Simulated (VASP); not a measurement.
Si2BiTe2, 5 atoms in the cell. It takes space group P6/mmm (No. 191, hexagonal). Conventional cell: a = 5.267 Å, b = 5.267 Å, c = 5.657 Å, α = 90.00°, β = 90.00°, γ = 120.00°. Within 3.7 Å of Si (site symmetry -6m2) lie 2 Te at 2.83 Å and 3 Si at 3.04 Å and 3 Bi at 3.04 Å. Bi (site symmetry 6/mmm) has 6 Si at 3.04 Å and 12 Te at 4.15 Å within 4.2 Å. Within 3.7 Å of Te (site symmetry -6m2) lie 2 Si at 2.83 Å and 3 Te at 3.04 Å. The cell was generated, and may not be a known phase.

| Item | Value |
| --- | --- |
| Program | VASP 6.6.1 |
| Task | relaxation of cell and atoms |
| Functional | PBE |
| Potentials or basis | VASP PAW PBE potentials, release 64 (Si, Bi_d, Te) |
| Cutoff | 600 eV |
| k mesh | 12 × 12 × 8 |
| Occupations | gaussian, width 0.1 eV |
| Spin | no spin polarisation |
| Dipole correction | no |
| Further INCAR settings | ALGO = Normal; EDIFF = 1e-07; IBRION = 2; EDIFFG = -0.01; NSW = 100; ISIF = 3 |

Potentials or basis: VASP PAW PBE potentials, release 64 (Si, Bi_d, Te).

Launch:

```sh
$ cat potpaw_PBE.64/Si/POTCAR potpaw_PBE.64/Bi_d/POTCAR potpaw_PBE.64/Te/POTCAR > POTCAR
$ mpirun -np 1 vasp_std > vasp.out
```

Hardware: 1 thread of Intel(R) Xeon(R) 6975P-C (Granite Rapids) (shared host).

Problem. How long does it take, and how much memory?

Solution. It took 6.8 min on 1 thread of Intel(R) Xeon(R) 6975P-C (Granite Rapids), on a shared host, peak memory 0.54 GiB. Counts: scf iterations 35, k points 95, ion steps 4.
